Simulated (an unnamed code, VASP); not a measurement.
# TlH2 in VASP and in the unnamed code

```
Tl H
1.0
     3.84961    0.00000    0.00000
     0.00000    3.84961    0.00000
     0.00000    0.00000    5.53990
Tl H
2 4
Direct
  0.50000 0.00000 0.23378
  0.00000 0.50000 0.76622
  0.00000 0.00000 0.00000
  0.50000 0.50000 0.00000
  0.50000 0.00000 0.58495
  0.00000 0.50000 0.41505
```

Alike in both runs: functional PBE; k mesh 10 × 10 × 8; occupations gaussian, width 0.1 eV; no spin polarisation.

The unnamed code relaxed the structure, and its values are those at the end. VASP's run is a single point on that final structure, the one shown.

|  | VASP | unnamed code |
| --- | --- | --- |
| version | VASP 6.6.1 | unnamed code |
| potentials or method | VASP PAW PBE potentials, release 64 (Tl_d, H) | scalar-relativistic, plane waves, PAW |
| plane-wave cutoff (eV) | 520 | 420 |
| valence electrons in the cell | 30 | 30 |

```tsv
	VASP	unnamed code	unnamed code less VASP
gap on the k mesh at the Fermi level (eV)	none	none	-
pressure (GPa)	-0.1	0.0	+0.13
```

A gap of «none» marks a metal or a gap that the smearing closes.

Spin-orbit coupling is off throughout.

Cost of the runs:

|  | VASP | unnamed code |
| --- | --- | --- |
| wall time | not given | 61 s |
| run on | 1 core | 1 thread |
| processor | virtual AMD Turin | Arm Neoverse V2 |
| launch command | `mpirun -np 1 vasp_std > vasp.out` | `dft run input.yaml --threads 1 --pin off --max-ram 2560MiB --backend cpu --events-out ev --progress --plain --runs-dir out` |

Each time is that of a single run on a shared host, so it is rough. The unnamed code's time covers its whole relaxation, of 6 steps. The unnamed code was a development build.
